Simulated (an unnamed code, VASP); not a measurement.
# One calculation of ZrO2, two programs

```xyz
3
Lattice="0.0000 2.6746 2.5085 2.6746 0.0000 2.5085 2.6746 2.6746 0.0000" Properties=species:S:1:pos:R:3 pbc="T T T"
Zr    0.0000    0.0000    0.0000
O     1.3373    1.3373    1.2543
O     4.0119    4.0119    3.7628
```

Alike in both runs: task single point; functional PBE; k mesh 8 × 8 × 8; occupations gaussian, width 0.05 eV; no spin polarisation.

|  | VASP | unnamed code |
| --- | --- | --- |
| version | VASP 6.6.1 | unnamed code |
| potentials or method | VASP PAW PBE potentials, release 64 (Zr_sv, O), cutoff 600 eV | scalar-relativistic, plane waves, PAW |
| valence electrons in the cell | 24 | 24 |

|  | VASP | unnamed code | unnamed code less VASP |
| --- | --- | --- | --- |
| gap on the k mesh at the Fermi level (eV) | 2.38 | 2.39 | +0.007 |
| least direct gap on the mesh (eV) | 2.80 | 2.81 | +0.007 |
| pressure (GPa) | -14.0 | -14.0 | -0.01 |
| traceless stress, the component that is largest in VASP (GPa) | 16.52 | 16.53 | +0.007 |

The functional is the same, so the differences come from potentials, cutoffs and numerics.

Cost of the runs:

|  | VASP | unnamed code |
| --- | --- | --- |
| wall time | not given | 1.9 s |
| run on | 1 core | 1 thread |
| processor | Intel Xeon Platinum 8488C (Sapphire Rapids) | Arm Neoverse V2 |
| launch command | `mpirun -np 1 vasp_std > vasp.out` | `dft run input.yaml --threads 1 --pin off --max-ram 2048MiB --backend cpu --events-out ev --progress --plain --runs-dir out` |

Each run was timed once on a shared host, so it is rough. A run may also have computed things that aren't shown. The unnamed code was a development build.
